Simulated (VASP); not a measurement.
# ZnSe (F-43m) in VASP: single point with PBE

Aim: the single point of ZnSe with PBE.

Program: VASP 6.6.1. These are calculated values, not measurements. Logs are shortened: lines on timing, memory, paths and dates and some standing lists are left out, and cuts for length are marked.

## (1) The cell of the first run

It takes space group F-43m (No. 216, cubic). The conventional cell has a = 5.668 Å, b = 5.668 Å, c = 5.668 Å, α = 90.00°, β = 90.00°, γ = 90.00°. Zn (site symmetry -43m) has 4 Se at 2.45 Å within 3.2 Å. Within 3.2 Å of Se (site symmetry -43m) lie 4 Zn at 2.45 Å.

## (2) Single point, PBE, non-collinear spin, zero start, spin-orbit coupling

Contents of INCAR:

```
SYSTEM = ZnSe
ALGO = Normal ; EDIFF = 1E-6
ENCUT = 500 ; GGA = PE
GGA_COMPAT = .FALSE. ; ISIF = 2
ISMEAR = 0 ; LASPH = .TRUE.
LCHARG = .FALSE. ; LORBIT = 11
LORBMOM = .TRUE. ; LREAL = .FALSE.
LSORBIT = .TRUE. ; LWAVE = .FALSE.
MAGMOM = 0 0 0 0 0 0 ; NBANDS = 30
NELM = 200 ; PREC = Accurate
SIGMA = 0.01
```

Contents of KPOINTS:

```
k-points
0
G
  6 6 6
  0 0 0
```

Contents of POSCAR:

```
ZnSe
1.0
    0.0000000000      2.8338000000      2.8338000000
    2.8338000000      0.0000000000      2.8338000000
    2.8338000000      2.8338000000      0.0000000000
Zn Se
1 1
Direct
    0.0000000000      0.0000000000      0.0000000000
    0.2500000000      0.2500000000      0.2500000000
```

Potentials or basis: VASP PAW PBE potentials, release 64 (Zn, Se).

Started as:

```bash
cat potpaw_PBE.64/Zn/POTCAR potpaw_PBE.64/Se/POTCAR > POTCAR
mpirun -np 1 vasp_ncl > vasp.out
```

OUTCAR:

```text
SYSTEM = ZnSe
   EDIFF = 1E-6
   ENCUT = 500
   GGA = PE
   ISIF = 2
   ISMEAR = 0
   LASPH = .TRUE.
   LORBIT = 11
   LREAL = .FALSE.
   LSORBIT = .TRUE.
   NELM = 200
   PREC = Accurate

 ion  position               nearest neighbor table
   1  0.000  0.000  0.000-   2 2.45   2 2.45   2 2.45   2 2.45
   2  0.250  0.250  0.250-   1 2.45   1 2.45   1 2.45   1 2.45

  LATTYP: Found a face centered cubic cell.
 ALAT       =     5.6676000000

  Lattice vectors:

 A1 = (   0.0000000000,   2.8338000000,   2.8338000000)
 A2 = (   2.8338000000,   0.0000000000,   2.8338000000)
 A3 = (   2.8338000000,   2.8338000000,   0.0000000000)

Analysis of symmetry for initial positions (statically):
=====================================================================
 Subroutine PRICEL returns:
 Original cell was already a primitive cell.

 Routine SETGRP: Setting up the symmetry group for a
 face centered cubic supercell.

 Subroutine GETGRP returns: Found 24 space group operations
 (whereof 24 operations were pure point group operations)
 out of a pool of 48 trial point group operations.

The static configuration has the point symmetry T_d .

Analysis of symmetry for dynamics (positions and initial velocities):
=====================================================================
 Subroutine PRICEL returns:
 Original cell was already a primitive cell.

 Routine SETGRP: Setting up the symmetry group for a
 face centered cubic supercell.

 Subroutine GETGRP returns: Found 24 space group operations
 (whereof 24 operations were pure point group operations)
 out of a pool of 48 trial point group operations.

The dynamic configuration has the point symmetry T_d .

Analysis of structural, dynamic, and magnetic symmetry:
=====================================================================
 Subroutine PRICEL returns:
 Original cell was already a primitive cell.

 Routine SETGRP: Setting up the symmetry group for a
 face centered cubic supercell.

 Subroutine GETGRP returns: Found 24 space group operations
 (whereof 24 operations were pure point group operations)
 out of a pool of 48 trial point group operations.

The overall configuration has the point symmetry T_d .

 Subroutine INISYM returns: Found 24 space group operations
 (whereof 24 operations are pure point group operations),
 and found     1 'primitive' translations

----------------------------------------------------------------------------------------

                                     Primitive cell

  volume of cell :      45.5132

  direct lattice vectors                    reciprocal lattice vectors
     0.000000000  2.833800000  2.833800000    -0.176441527  0.176441527  0.176441527
     2.833800000  0.000000000  2.833800000     0.176441527 -0.176441527  0.176441527
     2.833800000  2.833800000  0.000000000     0.176441527  0.176441527 -0.176441527

  length of vectors
     4.007598393  4.007598393  4.007598393     0.305605690  0.305605690  0.305605690

  position of ions in fractional coordinates (direct lattice)
     0.000000000  0.000000000  0.000000000
     0.250000000  0.250000000  0.250000000

  ion indices of the primitive-cell ions
   primitive index   ion index
                 1           1
                 2           2

----------------------------------------------------------------------------------------

 KPOINTS: k-points

Automatic generation of k-mesh.
 Grid dimensions read from file:
 generate k-points for:    6    6    6

 Generating k-lattice:

  Cartesian coordinates                     Fractional coordinates (reciprocal lattice)
    -0.029406921  0.029406921  0.029406921     0.166666667  0.000000000  0.000000000
     0.029406921 -0.029406921  0.029406921     0.000000000  0.166666667  0.000000000
     0.029406921  0.029406921 -0.029406921     0.000000000  0.000000000  0.166666667

  Length of vectors
[... 93 lines left out ...]

 number of electron      18.0000012 magnetization      -0.0000000      0.0000000      0.0000000

 number of electron      18.0000012 magnetization       0.0000000     -0.0000000     -0.0000000

 Free energy of the ion-electron system (eV)
  ---------------------------------------------------
  ext. energy  EPLUGINS =         0.00000000
  ---------------------------------------------------
  free energy    TOTEN  =        -6.03741052 eV

  energy without entropy =       -6.03741052  energy(sigma->0) =       -6.03741052

 E-fermi :   1.8657     XC(G=0):  -9.3201

 val. band max:        1.7422862333   @ k =   0.0000   0.0000   0.0000
 cond. band min:       2.9058228873   @ k =   0.0000   0.0000   0.0000
 fundamental gap:      1.1635366540
 Fermi energy:         1.8656864673

 k-point     1 :       0.0000    0.0000    0.0000
  band No.  band energies     occupation
      1     -11.6406      1.00000
      2     -11.6406      1.00000
      3      -5.0462      1.00000
      4      -5.0462      1.00000
      5      -5.0462      1.00000
      6      -5.0462      1.00000
[... 715 lines left out ...]
     29      15.3385      0.00000
     30      15.4042      0.00000

------------------------ aborting loop because EDIFF is reached ----------------------------------------

  FORCE on cell =-STRESS in cart. coord.  units (eV):
  Direction    XX          YY          ZZ          XY          YZ          ZX
  --------------------------------------------------------------------------------------
  -------------------------------------------------------------------------------------
  Total        0.6735151      0.6735151      0.6735151      0.0000000     -0.0000000     -0.0000000
  in kB       23.7093879     23.7093879     23.7093879      0.0000000     -0.0000000     -0.0000000
  external PRESSURE =      23.7093879 kB  Pullay stress =       0.0000000 kB

 VOLUME and BASIS-vectors are now :
 -----------------------------------------------------------------------------
  energy-cutoff  :      500.00
  volume of cell :       45.51
      direct lattice vectors                 reciprocal lattice vectors
     0.000000000  2.833800000  2.833800000    -0.176441527  0.176441527  0.176441527
     2.833800000  0.000000000  2.833800000     0.176441527 -0.176441527  0.176441527
     2.833800000  2.833800000  0.000000000     0.176441527  0.176441527 -0.176441527

 POSITION                                       TOTAL-FORCE (eV/Angst)
 -----------------------------------------------------------------------------------
      0.00000      0.00000      0.00000        -0.000000     -0.000000     -0.000000
      1.41690      1.41690      1.41690         0.000000      0.000000      0.000000
 -----------------------------------------------------------------------------------
    total drift:                               -0.000000     -0.000000     -0.000000

  FREE ENERGIE OF THE ION-ELECTRON SYSTEM (eV)
  ---------------------------------------------------
  free  energy   TOTEN  =        -6.0374105154 eV

  energy  without entropy=       -6.0374105154  energy(sigma->0) =       -6.03741052

 orbital moment (x)

 # of ion     p       d       tot
 ----------------------------------------
  1         0.000   0.000   0.000
  2         0.000   0.000   0.000
 ----------------------------------------
            0.000   0.000   0.000

 orbital moment (y)

 # of ion     p       d       tot
 ----------------------------------------
  1        -0.000   0.000   0.000
  2         0.000   0.000   0.000
 ----------------------------------------
            0.000   0.000   0.000

 orbital moment (z)

 # of ion     p       d       tot
 ----------------------------------------
  1         0.000  -0.000  -0.000
  2         0.000  -0.000  -0.000
 ----------------------------------------
            0.000  -0.000  -0.000

 Spin-Orbit-Coupling matrix elements

 Ion:    1  E_soc:     -0.0086458
 l=   1
     0.0000000    -0.0004800    -0.0004800
    -0.0004800     0.0000000    -0.0004800
    -0.0004800    -0.0004800     0.0000000
 l=   2
     0.0000000    -0.0001942     0.0000000    -0.0001942    -0.0007668
    -0.0001942     0.0000000    -0.0005751    -0.0001942    -0.0001917
     0.0000000    -0.0005751     0.0000000    -0.0005751     0.0000000
    -0.0001942    -0.0001942    -0.0005751     0.0000000    -0.0001917
    -0.0007668    -0.0001917     0.0000000    -0.0001917     0.0000000
 l=   3
     0.0000000     0.0000000     0.0000000     0.0000000     0.0000000     0.0000000     0.0000000
     0.0000000     0.0000000     0.0000000     0.0000000     0.0000000     0.0000000     0.0000000
     0.0000000     0.0000000     0.0000000     0.0000000     0.0000000     0.0000000     0.0000000
     0.0000000     0.0000000     0.0000000     0.0000000     0.0000000     0.0000000     0.0000000
     0.0000000     0.0000000     0.0000000     0.0000000     0.0000000     0.0000000     0.0000000
     0.0000000     0.0000000     0.0000000     0.0000000     0.0000000     0.0000000     0.0000000
     0.0000000     0.0000000     0.0000000     0.0000000     0.0000000     0.0000000     0.0000000

 Ion:    2  E_soc:     -0.0367708
 l=   1
     0.0000000    -0.0061204    -0.0061204
    -0.0061204     0.0000000    -0.0061204
    -0.0061204    -0.0061204     0.0000000
 l=   2
     0.0000000    -0.0000039     0.0000000    -0.0000039    -0.0000041
    -0.0000039     0.0000000    -0.0000031    -0.0000039    -0.0000010
     0.0000000    -0.0000031     0.0000000    -0.0000031     0.0000000
    -0.0000039    -0.0000039    -0.0000031     0.0000000    -0.0000010
    -0.0000041    -0.0000010     0.0000000    -0.0000010     0.0000000
 l=   3
     0.0000000     0.0000000     0.0000000     0.0000000     0.0000000     0.0000000     0.0000000
     0.0000000     0.0000000     0.0000000     0.0000000     0.0000000     0.0000000     0.0000000
     0.0000000     0.0000000     0.0000000     0.0000000     0.0000000     0.0000000     0.0000000
     0.0000000     0.0000000     0.0000000     0.0000000     0.0000000     0.0000000     0.0000000
     0.0000000     0.0000000     0.0000000     0.0000000     0.0000000     0.0000000     0.0000000
     0.0000000     0.0000000     0.0000000     0.0000000     0.0000000     0.0000000     0.0000000
     0.0000000     0.0000000     0.0000000     0.0000000     0.0000000     0.0000000     0.0000000

 total charge

# of ion       s       p       d       tot
------------------------------------------
    1        0.533   0.447   9.786  10.766
    2        1.436   2.431   0.030   3.897
--------------------------------------------------
tot          1.969   2.878   9.816  14.663

 magnetization (x)

# of ion       s       p       d       tot
------------------------------------------
    1        0.000   0.000   0.000   0.000
    2       -0.000   0.000   0.000  -0.000
--------------------------------------------------
tot          0.000   0.000   0.000   0.000

 magnetization (y)

# of ion       s       p       d       tot
------------------------------------------
    1        0.000   0.000   0.000   0.000
    2        0.000  -0.000   0.000  -0.000
--------------------------------------------------
tot          0.000  -0.000   0.000  -0.000

 magnetization (z)

# of ion       s       p       d       tot
------------------------------------------
    1       -0.000   0.000   0.000   0.000
    2        0.000   0.000   0.000   0.000
--------------------------------------------------
tot         -0.000   0.000   0.000   0.000
```

It took 82 s on 1 thread of Intel Xeon 8481C, shared host; peak memory 0.29 GiB.

What came out:

- Free energy: -6.0374 eV
- Pressure: 2.4 GPa
- Net moment: 0.00 μB per cell
- Valence electrons inside the program's atomic spheres: Zn 10.77; Se 3.90

Moments on the atoms (μB; x, y, z):
```
Zn  0.00 0.00 0.00
Se  0.00 0.00 0.00
```
